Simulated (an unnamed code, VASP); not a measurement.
**One calculation of NiO, two programs**

INCAR

```
PREC     = Accurate       # precision mode
ENCUT    = 600            # plane-wave cutoff, eV
EDIFF    = 1E-6           # SCF threshold, eV
ISMEAR   = 0              # smearing method
SIGMA    = 0.05           # smearing width, eV
LREAL    = False          # projectors in reciprocal space
LASPH    = True           # aspherical terms in the spheres
NELM     = 200            # most SCF steps
ALGO     = Normal         # electronic algorithm
ISIF     = 2              # what is computed and relaxed
LWAVE    = False          # write WAVECAR
LCHARG   = False          # write CHGCAR
MAGMOM   = 1.344 1.344 0 0 0 0 # initial moments
LORBIT   = 11             # projections on sites
LSORBIT  = True           # spin-orbit coupling
GGA_COMPAT= False        
LORBMOM  = True         
LMAXMIX  = 4              # l up to which the mixer works
LDAU     = True           # DFT+U
LDAUTYPE = 2            
LDAUL    = 2 -1           # shell
LDAUU    = 7.2 0          # U, eV
LDAUJ    = 0 0          
LDAUPRINT= 1            
GGA      = PS             # functional
NBANDS   = 28             # bands
```

Contents of KPOINTS:

```
Automatic mesh
0
Gamma
  10 10 10
```

File POSCAR:

```
NiO
1.0
    0.0000000000      2.0913095126      2.0913095126
    2.0913095126      0.0000000000      2.0913095126
    2.0913095126      2.0913095126      0.0000000000
Ni O
1 1
Direct
    0.0000000000      0.0000000000      0.0000000000
    0.5000000000      0.5000000000      0.5000000000
```

Input for the unnamed code:

```yaml
crystal:
  lattice:
    - [0.0, 2.0913095126, 2.0913095126]
    - [2.0913095126, 0.0, 2.0913095126]
    - [2.0913095126, 2.0913095126, 0.0]
  atoms:
    - { symbol: Ni, position: [0.0, 0.0, 0.0], spin: 1.9, spin_axis: [1.0, 1.0, 0.0] }
    - { symbol: O, position: [0.5, 0.5, 0.5] }
basis:
  ecutwfc: 420
  ecutrho_ratio: 4
kpoints:
  mp_grid: { grid: [10, 10, 10] }
hamiltonian:
  xc: pbesol
  hubbard: { sites: [{ species: Ni, l: d, u_eff: 7.2 }] }
scf:
  occupations: { method: gaussian, width: 0.05 }
  lower_state_search: "off"
  convergence: { dr2_threshold: 1.0e-09 }
output:
  forces: true
  stress: true
  eigenvalues: true
  populations: true
  hubbard: { sites: [{ species: Ni, l: d }] }
magnetization:
  noncollinear: true
  spin_orbit: true
checkpoint:
  read: start.run
  write: ck
  compress: false
  write_wavefunctions: false
  write_every: 100000
```

Alike in both runs: task single point; functional PBEsol; k mesh 10 × 10 × 10; occupations gaussian, width 0.05 eV; non-collinear spin, spin-orbit coupling; Hubbard terms Ni d U = 7.2 eV.

|  | VASP | unnamed code |
| --- | --- | --- |
| version | VASP 6.6.1 | unnamed code |
| potentials or method | VASP PAW PBE potentials, release 64 (Ni, O) | plane waves, PAW |
| plane-wave cutoff (eV) | 600 | 420 |
| valence electrons in the cell | 16 | 24 |

```csv
,VASP,unnamed code,unnamed code less VASP
pressure (GPa),-9.7,3.7,+13.34
net moment per atom (μB),1.00,1.00,-0.001
```

VASP's potentials were made for PBE, not for PBEsol. The programs project onto different local orbitals, so the same U acts differently, and such runs can settle in different states. VASP's potentials hold 16 valence electrons a cell and the unnamed code's 24, so a difference there can come from the potentials and not from the codes. The unnamed code's warnings: stress scf threshold loose.

How long it took:

- unnamed code: 33 s of wall time on 4 threads of an Intel Xeon at 2.5 GHz (Skylake/Cascade Lake), started by `dft run input.yaml --threads 4 --pin off --max-ram 9216MiB --backend cpu --events-out ev --progress --plain --runs-dir out`.

Each run was timed once on a host shared with other jobs, which can slow it. A time includes anything else that the run computed. The unnamed code was a development build.
